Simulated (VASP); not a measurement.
# BAs (I4/mcm) in VASP: further runs

Runs on BAs. Level: PBE. Tasks: single point.

Program: VASP 6.6.1. These are calculated values, not measurements. Logs are shortened: lines on timing, memory, paths and dates and some standing lists are left out, and cuts for length are marked.

## Step 1: The cell of the first run

It takes space group I4/mcm (No. 140, tetragonal). The conventional cell has a = 6.379 Å, b = 6.379 Å, c = 5.571 Å, α = 90.00°, β = 90.00°, γ = 90.00°. B (site symmetry -42m) has 4 As at 2.13 Å and 2 B at 2.79 Å within 2.8 Å. Within 3.6 Å of B (site symmetry 422) lie 8 As at 2.73 Å and 6 B at 2.79 to 3.19 Å. As (site symmetry m2m) has 6 B at 2.13 to 2.73 Å within 2.8 Å.

## Step 2: Single point, PBE

The input, INCAR:

```
  ALGO = Normal
  EDIFF = 1E-7
  ENCUT = 520
  GGA = PE
  ISIF = 2
  ISMEAR = 0
  LASPH = True
  LCHARG = True
  LELF = True
  LREAL = False
  LVHAR = True
  LWAVE = False
  NBANDS = 26
  NELM = 60
  PREC = Accurate
  SIGMA = 0.1
```

The input, KPOINTS:

```
k-points
0
Gamma
  4 4 4
```

The input, POSCAR:

```
BAs
1.0
   -3.1895333195      3.1895333195      2.7856186197
    3.1895333195     -3.1895333195      2.7856186197
    3.1895333195      3.1895333195     -2.7856186197
B As
4 4
Direct
    0.7500000000      0.2500000000      0.5000000000
    0.2500000000      0.7500000000      0.5000000000
    0.2500000000      0.2500000000      0.0000000000
    0.7500000000      0.7500000000      0.0000000000
    0.6790000000      0.1790000000      0.8580000000
    0.1790000000      0.3210000000      0.5000000000
    0.3210000000      0.8210000000      0.1420000000
    0.8210000000      0.6790000000      0.5000000000
```

Potentials or basis: VASP PAW PBE potentials, release 64 (B, As).

The run is started by

```console
$ cat potpaw_PBE.64/B/POTCAR potpaw_PBE.64/As/POTCAR > POTCAR
$ mpirun -np 1 vasp_std > vasp.out
```

OUTCAR:

```text
EDIFF = 1E-7
   ENCUT = 520
   GGA = PE
   ISIF = 2
   ISMEAR = 0
   LASPH = True
   LREAL = False
   NELM = 60
   PREC = Accurate

 ion  position               nearest neighbor table
   1  0.750  0.250  0.500-   5 2.13   7 2.13   6 2.13   8 2.13
   2  0.250  0.750  0.500-   7 2.13   5 2.13   6 2.13   8 2.13
   3  0.250  0.250  0.000-
   4  0.750  0.750  0.000-
   5  0.679  0.179  0.858-   1 2.13   2 2.13
   6  0.179  0.321  0.500-   1 2.13   2 2.13
   7  0.321  0.821  0.142-   2 2.13   1 2.13
   8  0.821  0.679  0.500-   1 2.13   2 2.13

  LATTYP: Found a body centered tetragonal cell.
 ALAT       =     6.3790666390
 C/A-ratio  =     0.8733624454

  Lattice vectors:

 A1 = (  -3.1895333195,   3.1895333195,   2.7856186197)
 A2 = (   3.1895333195,  -3.1895333195,   2.7856186197)
 A3 = (   3.1895333195,   3.1895333195,  -2.7856186197)

Analysis of symmetry for initial positions (statically):
=====================================================================
 Subroutine PRICEL returns:
 Original cell was already a primitive cell.

 Routine SETGRP: Setting up the symmetry group for a
 body centered tetragonal supercell.

 Subroutine GETGRP returns: Found 16 space group operations
 (whereof  8 operations were pure point group operations)
 out of a pool of 16 trial point group operations.

The static configuration has the point symmetry C_4h.
 The point group associated with its full space group is D_4h.

Analysis of symmetry for dynamics (positions and initial velocities):
=====================================================================
 Subroutine PRICEL returns:
 Original cell was already a primitive cell.

 Routine SETGRP: Setting up the symmetry group for a
 body centered tetragonal supercell.

 Subroutine GETGRP returns: Found 16 space group operations
 (whereof  8 operations were pure point group operations)
 out of a pool of 16 trial point group operations.

The dynamic configuration has the point symmetry C_4h.
 The point group associated with its full space group is D_4h.

 Subroutine INISYM returns: Found 16 space group operations
 (whereof  8 operations are pure point group operations),
 and found     1 'primitive' translations

----------------------------------------------------------------------------------------

                                     Primitive cell

  volume of cell :     113.3538

  direct lattice vectors                    reciprocal lattice vectors
    -3.189533320  3.189533320  2.785618620     0.000000000  0.156762745  0.179493344
     3.189533320 -3.189533320  2.785618620     0.156762745  0.000000000  0.179493344
     3.189533320  3.189533320 -2.785618620     0.156762745  0.156762745  0.000000000

  length of vectors
     5.301501362  5.301501362  5.301501362     0.238311600  0.238311600  0.221696001

  position of ions in fractional coordinates (direct lattice)
     0.750000000  0.250000000  0.500000000
     0.250000000  0.750000000  0.500000000
     0.250000000  0.250000000  0.000000000
     0.750000000  0.750000000  0.000000000
     0.679000000  0.179000000  0.858000000
     0.179000000  0.321000000  0.500000000
     0.321000000  0.821000000  0.142000000
     0.821000000  0.679000000  0.500000000

  ion indices of the primitive-cell ions
   primitive index   ion index
                 1           1
                 2           2
                 3           3
                 4           4
                 5           5
                 6           6
                 7           7
                 8           8

----------------------------------------------------------------------------------------

 KPOINTS: k-points

Automatic generation of k-mesh.
 Grid dimensions read from file:
 generate k-points for:    4    4    4

 Generating k-lattice:

  Cartesian coordinates                     Fractional coordinates (reciprocal lattice)
     0.000000000  0.039190686  0.044873336     0.250000000  0.000000000 -0.000000000
     0.039190686  0.000000000  0.044873336     0.000000000  0.250000000 -0.000000000
     0.039190686  0.039190686  0.000000000     0.000000000  0.000000000  0.250000000

  Length of vectors
     0.059577900  0.059577900  0.055424000

  Shift w.r.t. Gamma in fractional coordinates (k-lattice)
     0.000000000  0.000000000  0.000000000

 Subroutine IBZKPT returns following result:
 ===========================================

 Found     13 irreducible k-points:

 Following reciprocal coordinates:
            Coordinates               Weight
  0.000000  0.000000  0.000000      1.000000
  0.250000  0.000000  0.000000      8.000000
  0.500000  0.000000  0.000000      4.000000
  0.250000  0.250000  0.000000      8.000000
  0.500000  0.250000 -0.000000     16.000000
 -0.250000  0.250000  0.000000      4.000000
  0.500000  0.500000  0.000000      2.000000
  0.250000  0.250000  0.250000      2.000000
 -0.250000  0.250000  0.250000      4.000000
  0.500000  0.500000  0.250000      4.000000
 -0.250000  0.500000  0.250000      8.000000
 -0.250000 -0.250000  0.250000      2.000000
  0.500000  0.500000  0.500000      1.000000
   k-points           NKPTS =     13   k-points in BZ     NKDIM =     13   number of bands    NBANDS=     26
   number of dos      NEDOS =    301   number of ions     NIONS =      8
   total plane-waves  NPLWV =  64000
   dimension x,y,z NGX =    40 NGY =   40 NGZ =   40
   dimension x,y,z NGXF=    80 NGYF=   80 NGZF=   80
   ions per type =               4   4
   NGX,Y,Z   is equivalent  to a cutoff of  12.54, 12.54, 12.54 a.u.
   NGXF,Y,Z  is equivalent  to a cutoff of  25.09, 25.09, 25.09 a.u.
 SYSTEM =  unknown system
   PREC   = accura    normal or accurate (medium, high low for compatibility)
   ISTART =      0    job   : 0-new  1-cont  2-samecut
   ICHARG =      2    charge: 1-file 2-atom 10-const
   ISPIN  =      1    spin polarized calculation?
   LNONCOLLINEAR =      F non collinear calculations
   LSORBIT =      F    spin-orbit coupling
   LASPH  =      T    aspherical Exc in radial PAW
   ENCUT  =  520.0 eV  38.22 Ry    6.18 a.u.   9.86  9.86  9.86*2*pi/ulx,y,z
   NELM   =     60;   NELMIN=  2; NELMDL= -5     # of ELM steps
   EDIFF  = 0.1E-06   stopping-criterion for ELM
   LREAL  =      F    real-space projection
   EDIFFG = 0.1E-05   stopping-criterion for IOM
   NSW    =      0    number of steps for IOM
   IBRION =     -1    ionic relax: 0-MD 1-quasi-New 2-CG
   NFREE  =      0    steps in history (QN), initial steepest desc. (CG)
   ISIF   =      2    stress and relaxation
   ISYM   =      2    0-nonsym 1-usesym 2-fastsym
   POTIM  = 0.5000    time-step for ionic-motion
   TEBEG  =    0.0;   TEEND  =   0.0 temperature during run
   PSTRESS=    0.0 pullay stress
   NELECT =      32.0000    total number of electrons
   NUPDOWN=      -1.0000    fix difference up-down
   EMIN   =  10.00;   EMAX   =-10.00  energy-range for DOS
   EFERMI =   0.00;   METHOD = LEGACY
   ISMEAR =     0;   SIGMA  =   0.10  broadening in eV -4-tet -1-fermi 0-gaus
   EFERMI_NEDOS =   21; number of points for ismear=-14 and -15
   IALGO  =     38    algorithm
   IMIX   =      4    mixing-type and parameters
     AMIX     =   0.40;   BMIX     =  1.00
     AMIX_MAG =   1.60;   BMIX_MAG =  1.00
  volume/ion in A,a.u.               =      14.17        95.62
  Fermi-wavevector in a.u.,A,eV,Ry     =   1.073939  2.029450 15.692204  1.153344
  Thomas-Fermi vector in A             =   2.209753
   LORBIT       =      0    0 simple, 1 ext, 2 COOP (PROOUT), +10 PAW based schemes
   GGA     = PE    functional components
   LHFCALC =     F    Hartree Fock is set to
   AEXX    =    0.0000 exact exchange contribution
   IVDW    =     0    specifies the selected vdW correction
   LEPSILON=     F    determine dielectric tensor
   LRPA    =     F    only Hartree local field effects (RPA)
 non-spin polarized calculation
 Gauss-broadening in eV      SIGMA  =   0.10
  energy-cutoff  :      520.00
  volume of cell :      113.35
 maximum number of plane-waves:      3068
   NGX = 19   NGY = 19   NGZ = 19

 number of electron      32.0000002 magnetization

 Free energy of the ion-electron system (eV)
  ---------------------------------------------------
  ext. energy  EPLUGINS =         0.00000000
  ---------------------------------------------------
  free energy    TOTEN  =       -35.66813113 eV

  energy without entropy =      -35.64236309  energy(sigma->0) =      -35.65524711

 E-fermi :   5.6323     XC(G=0): -10.8072

 val. band max:        5.6305184416   @ k =  -0.2500   0.5000   0.2500
 cond. band min:       5.6332385112   @ k =  -0.2500   0.2500   0.2500
 fundamental gap:      0.0027200696
 Fermi energy:         5.6322715190

 k-point     1 :       0.0000    0.0000    0.0000
  band No.  band energies     occupation
      1      -9.0349      2.00000
      2      -5.0206      2.00000
      3      -4.0672      2.00000
      4      -4.0672      2.00000
      5      -1.4456      2.00000
      6      -0.7592      2.00000
[... 18 lines left out ...]
     25      12.0892      0.00000
     26      12.5666      0.00000

 k-point     2 :       0.2500    0.0000    0.0000
  band No.  band energies     occupation
      1      -8.5846      2.00000
      2      -5.5979      2.00000
      3      -4.8100      2.00000
      4      -4.5771      2.00000
      5      -1.7207      2.00000
      6      -1.3073      2.00000
[... 18 lines left out ...]
     25      11.1050      0.00000
     26      12.3134      0.00000

 k-point     3 :       0.5000    0.0000    0.0000
  band No.  band energies     occupation
      1      -7.2911      2.00000
      2      -7.2911      2.00000
      3      -5.0563      2.00000
      4      -5.0563      2.00000
      5      -1.9532      2.00000
      6      -1.9532      2.00000
[... 18 lines left out ...]
     25      11.1372      0.00000
     26      11.1372      0.00000

 k-point     4 :       0.2500    0.2500    0.0000
  band No.  band energies     occupation
      1      -7.6412      2.00000
      2      -6.6439      2.00000
      3      -5.6075      2.00000
      4      -5.0555      2.00000
      5      -1.6541      2.00000
      6      -1.2649      2.00000
[... 18 lines left out ...]
     25      10.2489      0.00000
     26      11.2362      0.00000

 k-point     5 :       0.5000    0.2500   -0.0000
  band No.  band energies     occupation
      1      -7.9069      2.00000
      2      -6.1335      2.00000
      3      -5.9868      2.00000
      4      -4.7205      2.00000
      5      -1.5489      2.00000
      6      -0.9524      2.00000
[... 18 lines left out ...]
     25      10.9756      0.00000
     26      11.2214      0.00000

 k-point     6 :      -0.2500    0.2500    0.0000
  band No.  band energies     occupation
      1      -8.6667      2.00000
      2      -5.6142      2.00000
      3      -4.9029      2.00000
      4      -4.1412      2.00000
      5      -1.5095      2.00000
      6      -1.2726      2.00000
[... 108 lines left out ...]
 k-point    10 :       0.5000    0.5000    0.2500
  band No.  band energies     occupation
      1      -7.5817      2.00000
      2      -6.5384      2.00000
      3      -5.6071      2.00000
      4      -4.8917      2.00000
      5      -2.6543      2.00000
      6      -2.0524      2.00000
[... 18 lines left out ...]
     25      10.6910      0.00000
     26      11.4239      0.00000

 k-point    11 :      -0.2500    0.5000    0.2500
  band No.  band energies     occupation
      1      -7.2193      2.00000
      2      -6.6337      2.00000
      3      -5.7962      2.00000
      4      -5.4311      2.00000
      5      -2.3468      2.00000
      6      -1.4708      2.00000
[... 18 lines left out ...]
     25      10.0762      0.00000
     26      10.0815      0.00000

 k-point    12 :      -0.2500   -0.2500    0.2500
  band No.  band energies     occupation
      1      -7.9955      2.00000
      2      -5.9625      2.00000
      3      -5.3072      2.00000
      4      -5.3072      2.00000
      5      -2.0759      2.00000
      6      -0.9221      2.00000
[... 18 lines left out ...]
     25      10.0284      0.00000
     26      10.8874      0.00000

 k-point    13 :       0.5000    0.5000    0.5000
  band No.  band energies     occupation
      1      -6.7070      2.00000
      2      -6.1839      2.00000
      3      -6.1839      2.00000
      4      -5.8788      2.00000
      5      -3.1335      2.00000
      6      -3.0315      2.00000
[... 18 lines left out ...]
     25      10.0867      0.00000
     26      10.1184      0.00000

------------------------ aborting loop because EDIFF is reached ----------------------------------------

  FORCE on cell =-STRESS in cart. coord.  units (eV):
  Direction    XX          YY          ZZ          XY          YZ          ZX
  --------------------------------------------------------------------------------------
  -------------------------------------------------------------------------------------
  Total       -2.1019995     -2.1019995     -1.1987265      0.0000000      0.0000000      0.0000000
  in kB      -29.7103144    -29.7103144    -16.9431728      0.0000000      0.0000000      0.0000000
  external PRESSURE =     -25.4546005 kB  Pullay stress =       0.0000000 kB

 VOLUME and BASIS-vectors are now :
 -----------------------------------------------------------------------------
  energy-cutoff  :      520.00
  volume of cell :      113.35
      direct lattice vectors                 reciprocal lattice vectors
    -3.189533320  3.189533320  2.785618620     0.000000000  0.156762745  0.179493344
     3.189533320 -3.189533320  2.785618620     0.156762745  0.000000000  0.179493344
     3.189533320  3.189533320 -2.785618620     0.156762745  0.156762745  0.000000000

 POSITION                                       TOTAL-FORCE (eV/Angst)
 -----------------------------------------------------------------------------------
      0.00000      3.18953      1.39281         0.000000      0.000000      0.000000
      3.18953      0.00000      1.39281         0.000000      0.000000      0.000000
      0.00000      0.00000      1.39281         0.000000      0.000000      0.000000
      0.00000      0.00000      4.17843         0.000000      0.000000      0.000000
      1.14185      4.33139      0.00000        -0.299287     -0.299287      0.000000
      2.04768      1.14185      0.00000         0.299287     -0.299287      0.000000
      2.04768     -1.14185      2.78562         0.299287      0.299287     -0.000000
      1.14185      2.04768      2.78562        -0.299287      0.299287      0.000000
 -----------------------------------------------------------------------------------
    total drift:                               -0.000000     -0.000000      0.000000

  FREE ENERGIE OF THE ION-ELECTRON SYSTEM (eV)
  ---------------------------------------------------
  free  energy   TOTEN  =       -35.6681311314 eV

  energy  without entropy=      -35.6423630866  energy(sigma->0) =      -35.65524711
```

It took 31 s on 1 thread of AMD EPYC 9R45 (Zen 5), shared host; peak memory 0.21 GiB.

Results:

```
Free energy            : -35.6681 eV
Pressure               : -2.5 GPa
Largest force          : 0.423 eV/Å
Band gap on the k mesh : zero (bands 16 and 17 overlap by 0.48 eV)
```

Forces in eV/Å, atoms in the order of the input:
```
B    0.000  0.000  0.000
B    0.000  0.000  0.000
B    0.000  0.000  0.000
B    0.000  0.000  0.000
As  -0.299 -0.299  0.000
As   0.299 -0.299  0.000
As   0.299  0.299  0.000
As  -0.299  0.299  0.000
```

Stress tensor (GPa, compression positive):
```
-2.97  0.00  0.00
 0.00 -2.97  0.00
 0.00  0.00 -1.69
```

Caveat: the k points lie up to 0.37 Å⁻¹ apart; semilocal functionals underestimate gaps, and a narrow one can read as zero.

## Step 3: Single point, PBE

This run uses another cell than the first one, of 13.83 Å³/atom.

The input, INCAR:

```
ALGO = Normal
EDIFF = 1E-6
ENCUT = 520
GGA = PE
ISIF = 2
ISMEAR = 0
LASPH = T
LCHARG = T
LELF = T
LREAL = F
LVHAR = T
LWAVE = F
NBANDS = 26
NELM = 80
PREC = Accurate
SIGMA = 0.1
```

The input, KPOINTS:

```
k-points
0
Gamma
  10 10 10
```

The input, POSCAR:

```
BAs
1.0
   -3.0733682003      3.0733682003      2.9287843590
    3.0733682003     -3.0733682003      2.9287843590
    3.0733682003      3.0733682003     -2.9287843590
B As
4 4
Direct
    0.7500000000      0.2500000000      0.5000000000
    0.2500000000      0.7500000000      0.5000000000
    0.2500000000      0.2500000000      0.0000000000
    0.7500000000      0.7500000000      0.0000000000
    0.6733494952      0.1733494952      0.8466989903
    0.1733494952      0.3266505048      0.5000000000
    0.3266505048      0.8266505048      0.1533010097
    0.8266505048      0.6733494952      0.5000000000
```

Potentials or basis: VASP PAW PBE potentials, release 64 (B, As).

The run is started by

```console
$ cat potpaw_PBE.64/B/POTCAR potpaw_PBE.64/As/POTCAR > POTCAR
$ mpirun -np 1 vasp_std > vasp.out
```

Wall time 2.6 min (1 thread of AMD EPYC 9R45 (Zen 5), shared host); peak memory 0.36 GiB.

Results (log left out):

- Free energy: -35.9322 eV
- Pressure: 0.3 GPa
- Largest force: 0.042 eV/Å
- Band gap on the k mesh: zero (bands 16 and 17 overlap by 1.13 eV)

Forces on the atoms (eV/Å):
```
B    0.000  0.000  0.000
B    0.000  0.000  0.000
B    0.000  0.000  0.000
B    0.000  0.000  0.000
As   0.030  0.030  0.000
As  -0.030  0.030  0.000
As  -0.030 -0.030  0.000
As   0.030 -0.030  0.000
```

Stress tensor (GPa, compression positive):
```
0.24 0.00 0.00
0.00 0.24 0.00
0.00 0.00 0.44
```

Levels at points of the mesh, in eV from the Fermi level:
```csv
k point,band 14,band 15,band 16,band 17,band 18,band 19
"(0.00, 0.00, 0.00)",-1.20,-0.91,-0.19,-0.19,1.48,3.24
"(0.50, 0.00, 0.00)",-1.46,-1.19,-1.19,0.49,0.49,1.48
"(0.50, 0.50, 0.00)",-1.37,-0.32,-0.21,-0.11,0.27,0.48
"(0.50, 0.50, 0.50)",-2.10,0.49,0.49,1.85,1.85,1.89
```
